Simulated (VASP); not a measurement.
Runs of VASP 6.6.1 on InSe2. The structure is that of space group P4/nmm (No. 129), or close to it. The cells are those of the table. 

```csv
cell,gap on the mesh (eV),pressure (GPa),largest force (eV/Å)
"a = 3.712, b = 3.712, c = 8.962 Å, 6 atoms",none,13.2,0.32
"a = 4.040, b = 4.040, c = 8.432 Å, 6 atoms",none,0.8,0.36
"a = 3.742, b = 3.742, c = 10.837 Å, 6 atoms",none,(b),0.32
"a = 3.452, b = 3.452, c = 10.367 Å, 6 atoms",none,(a),1.64
"a = 4.036, b = 4.036, c = 8.736 Å, 6 atoms",none,-1.0,0.36
"a = 3.537, b = 3.537, c = 10.623 Å, 6 atoms",none,17.9,1.13
"a = 4.174, b = 4.174, c = 8.711 Å, 6 atoms",none,-4.2,0.47
"a = 3.897, b = 3.897, c = 8.133 Å, 6 atoms",none,10.0,0.19
"a = 3.748, b = 3.748, c = 10.466 Å, 6 atoms",none,4.1,0.36
"a = 3.666, b = 3.666, c = 10.238 Å, 6 atoms",none,9.4,0.63
```

Alike in all rows: task single point; level PBE; potentials or basis VASP PAW PBE potentials, release 64 (In_d, Se); no spin polarisation; k mesh 12 × 12 × 6; cutoff (eV) 500; smearing gaussian 0.15 eV.

Fill in the values left out.

(a) 27.8; (b) 3.7.

Caveats: spin-orbit coupling is left out, which moves the levels of the heavy elements; the stress differs along the axes, from -2 to 7 GPa (at least some runs); forces of over 1 eV/Å act on the atoms, so gaps and moduli don't describe the material at rest (at least some runs); the stress differs along the axes, from 9 to 15 GPa (at least some runs); the stress differs along the axes, from -2 to 6 GPa (at least some runs); the stress differs along the axes, from 3 to 40 GPa (at least some runs); the stress differs along the axes, from -3 to 4 GPa (at least some runs).

A k mesh can miss the band edges, and the runs leave out spin-orbit coupling on In, Se.

A gap of «none» marks levels without a gap at the run's occupations.

Time and hardware: 10 timed runs behind this (PBE single point; inputs of 6 atoms) needed 5.6 to 13 min of wall time each (median 8 min), on one MPI rank of virtual AMD Turin. Launch command: `mpirun -np 1 vasp_std > vasp.out`. The hosts were shared with other jobs.
